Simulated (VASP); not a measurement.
# WSe2 in VASP: single point with PBEsol

Aim: the single point of WSe2 with PBEsol.

Everything below comes from runs of VASP 6.6.1. Logs are shortened: lines on timing, memory, paths and dates and some standing lists are left out, and cuts for length are marked.

## 1. The cell of the first run

The cell holds a sheet with vacuum, 3 atoms: a = 3.240 Å, b = 3.240 Å, c = 19.361 Å, α = 90.00°, β = 90.00°, γ = 120.00°.

## 2. Single point, PBEsol, non-collinear spin, zero start, spin-orbit coupling

INCAR

```
PREC     = Accurate       # precision mode
ENCUT    = 400            # plane-wave cutoff, eV
EDIFF    = 1E-6           # SCF threshold, eV
ISMEAR   = 0              # smearing method
SIGMA    = 0.03           # smearing width, eV
LREAL    = False          # projectors in reciprocal space
LASPH    = True           # aspherical terms in the spheres
NELM     = 200            # most SCF steps
ALGO     = Normal         # electronic algorithm
ISIF     = 2              # what is computed and relaxed
LWAVE    = False          # write WAVECAR
LCHARG   = True           # write CHGCAR
MAGMOM   = 0 0 0 0 0 0 0 0 0 # initial moments
LORBIT   = 11             # projections on sites
LSORBIT  = True           # spin-orbit coupling
GGA_COMPAT= False        
LORBMOM  = True         
LMAXMIX  = 4              # l up to which the mixer works
LDIPOL   = True         
IDIPOL   = 3            
DIPOL    = 0.5 0.5 0.500
GGA      = PS             # functional
LVHAR    = True         
LVACPOTAV= True         
NBANDS   = 39             # bands
NELMDL   = -8
```

KPOINTS

```
Automatic mesh
0
Gamma
  12 12 1
```

POSCAR

```
WSe2
1.0
    3.2404358306      0.0000000000      0.0000000000
   -1.6202179153      2.8062997486      0.0000000000
    0.0000000000      0.0000000000     19.3612847342
Se W
2 1
Direct
    0.6666666667      0.3333333333      0.4131957207
    0.6666666667      0.3333333333      0.5868042793
    0.3333333333      0.6666666667      0.5000000000
```

Potentials or basis: VASP PAW PBE potentials, release 64 (Se, W_sv).

Run with:

```
cat potpaw_PBE.64/Se/POTCAR potpaw_PBE.64/W_sv/POTCAR > POTCAR
mpirun -np 1 vasp_ncl > vasp.out
```

OUTCAR:

```text
PREC = Accurate
   ENCUT = 400
   EDIFF = 1E-6
   ISMEAR = 0
   LREAL = False
   LASPH = True
   NELM = 200
   ISIF = 2
   LORBIT = 11
   LSORBIT = True
   GGA = PS
   NELMDL = -8

 ion  position               nearest neighbor table
   1  0.667  0.333  0.413-   3 2.51   3 2.51   3 2.51
   2  0.667  0.333  0.587-   3 2.51   3 2.51   3 2.51
   3  0.333  0.667  0.500-   1 2.51   2 2.51   1 2.51   2 2.51   1 2.51   2 2.51

  LATTYP: Found a hexagonal cell.
 ALAT       =     3.2404358306
 C/A-ratio  =     5.9749014473

  Lattice vectors:

 A1 = (   3.2404358306,   0.0000000000,   0.0000000000)
 A2 = (  -1.6202179153,   2.8062997486,   0.0000000000)
 A3 = (   0.0000000000,   0.0000000000,  19.3612847342)

Analysis of symmetry for initial positions (statically):
=====================================================================
 Subroutine PRICEL returns:
 Original cell was already a primitive cell.

 Routine SETGRP: Setting up the symmetry group for a
 hexagonal supercell.

 Subroutine GETGRP returns: Found 12 space group operations
 (whereof 12 operations were pure point group operations)
 out of a pool of 24 trial point group operations.

The static configuration has the point symmetry D_3h.

Analysis of symmetry for dynamics (positions and initial velocities):
=====================================================================
 Subroutine PRICEL returns:
 Original cell was already a primitive cell.

 Routine SETGRP: Setting up the symmetry group for a
 hexagonal supercell.

 Subroutine GETGRP returns: Found 12 space group operations
 (whereof 12 operations were pure point group operations)
 out of a pool of 24 trial point group operations.

The dynamic configuration has the point symmetry D_3h.

Analysis of structural, dynamic, and magnetic symmetry:
=====================================================================
 Subroutine PRICEL returns:
 Original cell was already a primitive cell.

 Routine SETGRP: Setting up the symmetry group for a
 hexagonal supercell.

 Subroutine GETGRP returns: Found 12 space group operations
 (whereof 12 operations were pure point group operations)
 out of a pool of 24 trial point group operations.

The overall configuration has the point symmetry D_3h.

 Subroutine INISYM returns: Found 12 space group operations
 (whereof 12 operations are pure point group operations),
 and found     1 'primitive' translations

----------------------------------------------------------------------------------------

                                     Primitive cell

  volume of cell :     176.0644
[... 1168 lines left out ...]
 -----------------------------------------------------------------------------------
    total drift:                                0.000000     -0.000000     -0.000000

  FREE ENERGIE OF THE ION-ELECTRON SYSTEM (eV)
  ---------------------------------------------------
  free  energy   TOTEN  =       -24.0397877971 eV

  energy  without entropy=      -24.0397877971  energy(sigma->0) =      -24.03978780

 vacuum level on the upper side and lower side of the slab         3.776         3.776

 orbital moment (x)

 # of ion     p       d       tot
 ----------------------------------------
  1         0.000   0.000   0.000
  2        -0.000  -0.000  -0.000
  3        -0.000  -0.000  -0.000
 ----------------------------------------
           -0.000   0.000   0.000

 orbital moment (y)

 # of ion     p       d       tot
 ----------------------------------------
  1        -0.000   0.000   0.000
  2         0.000   0.000   0.000
  3        -0.000  -0.000  -0.000
 ----------------------------------------
            0.000   0.000   0.000

 orbital moment (z)

 # of ion     p       d       tot
 ----------------------------------------
  1         0.000  -0.000  -0.000
  2         0.000   0.000   0.000
  3        -0.000   0.000  -0.000
 ----------------------------------------
           -0.000   0.000  -0.000

 Spin-Orbit-Coupling matrix elements

 Ion:    1  E_soc:     -0.0427033
 l=   1
     0.0000000    -0.0068954    -0.0076126
    -0.0068954     0.0000000    -0.0068954
    -0.0076126    -0.0068954     0.0000000
 l=   2
     0.0000000     0.0000064     0.0000000     0.0000064     0.0000029
     0.0000064     0.0000000     0.0000046     0.0000142     0.0000064
     0.0000000     0.0000046     0.0000000     0.0000046     0.0000000
     0.0000064     0.0000142     0.0000046     0.0000000     0.0000064
     0.0000029     0.0000064     0.0000000     0.0000064     0.0000000
 l=   3
     0.0000000     0.0000000     0.0000000     0.0000000     0.0000000     0.0000000     0.0000000
     0.0000000     0.0000000     0.0000000     0.0000000     0.0000000     0.0000000     0.0000000
     0.0000000     0.0000000     0.0000000     0.0000000     0.0000000     0.0000000     0.0000000
     0.0000000     0.0000000     0.0000000     0.0000000     0.0000000     0.0000000     0.0000000
[... 29 lines left out ...]
 l=   2
     0.0000000    -0.0055159     0.0000000    -0.0055159    -0.0255213
    -0.0055159     0.0000000    -0.0171942    -0.0049159    -0.0055159
     0.0000000    -0.0171942     0.0000000    -0.0171942     0.0000000
    -0.0055159    -0.0049159    -0.0171942     0.0000000    -0.0055159
    -0.0255213    -0.0055159     0.0000000    -0.0055159     0.0000000
 l=   3
     0.0000000     0.0000000     0.0000000     0.0000000     0.0000000     0.0000000     0.0000000
     0.0000000     0.0000000     0.0000000     0.0000000     0.0000000     0.0000000     0.0000000
     0.0000000     0.0000000     0.0000000     0.0000000     0.0000000     0.0000000     0.0000000
     0.0000000     0.0000000     0.0000000     0.0000000     0.0000000     0.0000000     0.0000000
     0.0000000     0.0000000     0.0000000     0.0000000     0.0000000     0.0000000     0.0000000
     0.0000000     0.0000000     0.0000000     0.0000000     0.0000000     0.0000000     0.0000000
     0.0000000     0.0000000     0.0000000     0.0000000     0.0000000     0.0000000     0.0000000

 total charge

# of ion       s       p       d       tot
------------------------------------------
    1        1.476   2.359   0.074   3.908
    2        1.476   2.359   0.074   3.908
    3        2.316   6.300   3.433  12.049
--------------------------------------------------
tot          5.267  11.019   3.580  19.866

 magnetization (x)

# of ion       s       p       d       tot
------------------------------------------
    1        0.000   0.000  -0.000  -0.000
    2       -0.000   0.000   0.000   0.000
    3       -0.000   0.000   0.000   0.000
--------------------------------------------------
tot         -0.000   0.000  -0.000  -0.000

 magnetization (y)

# of ion       s       p       d       tot
------------------------------------------
    1        0.000   0.000  -0.000  -0.000
    2        0.000   0.000   0.000   0.000
    3        0.000   0.000  -0.000  -0.000
--------------------------------------------------
tot          0.000   0.000  -0.000   0.000

 magnetization (z)

# of ion       s       p       d       tot
------------------------------------------
    1        0.000   0.000  -0.000   0.000
    2       -0.000   0.000  -0.000   0.000
    3        0.000   0.000  -0.000   0.000
--------------------------------------------------
tot          0.000   0.000  -0.000   0.000
```

OSZICAR:

```text
N       E                     dE             d eps       ncg     rms          rms(c)
DAV:   1     0.193545079286E+03    0.19355E+03   -0.11735E+04  2914   0.891E+02
DAV:   2    -0.855319807118E+01   -0.20210E+03   -0.19492E+03  3126   0.246E+02
DAV:   3    -0.246620555903E+02   -0.16109E+02   -0.15937E+02  3220   0.678E+01
[... 19 lines left out ...]
DAV:  23    -0.240397715723E+02   -0.18944E-04   -0.75742E-07  2292   0.317E-03    0.182E-03
DAV:  24    -0.240397810151E+02   -0.94428E-05   -0.30504E-07  2350   0.151E-03    0.720E-04
DAV:  25    -0.240397849839E+02   -0.39688E-05   -0.10456E-07  2249   0.911E-04    0.360E-04
DAV:  26    -0.240397872133E+02   -0.22294E-05   -0.94369E-08  2115   0.726E-04    0.116E-04
DAV:  27    -0.240397877971E+02   -0.58384E-06   -0.27755E-08  2002   0.396E-04
   1 F= -.24039788E+02 E0= -.24039788E+02  d E =-.269052E-35  mag=     0.0000     0.0000     0.0000
```

stdout:

```text
POSCAR found type information on POSCAR SeW
 POSCAR found :  2 types and       3 ions
 scaLAPACK will be used
 -----------------------------------------------------------------------------
|                                                                             |
[... 23 lines left out ...]
|     field-free region was found. Please increase the size of  your cell     |
|     in the dimension of the dipole correction to obtain accurate            |
|     workfunction values.                                                    |
|                                                                             |
 -----------------------------------------------------------------------------
```

It took 20 min on 1 thread of Oxide Virtual Turin-like, shared host; peak memory 0.63 GiB.

What came out:

- Free energy: -24.0398 eV
- Largest force: 0.159 eV/Å
- Net moment: 0.00 μB per cell
- Valence electrons inside the program's atomic spheres: Se 3.91; W 12.05

Forces in eV/Å, atoms in the order of the input:
```
Se   0.000  0.000 -0.159
Se   0.000  0.000  0.159
W    0.000  0.000  0.000
```

Moments on the atoms (μB; x, y, z):
```
Se  0.00 0.00 0.00
Se  0.00 0.00 0.00
W   0.00 0.00 0.00
```

Caveat: the PAW data sets were made with another functional, which shifts forces and pressure a little.
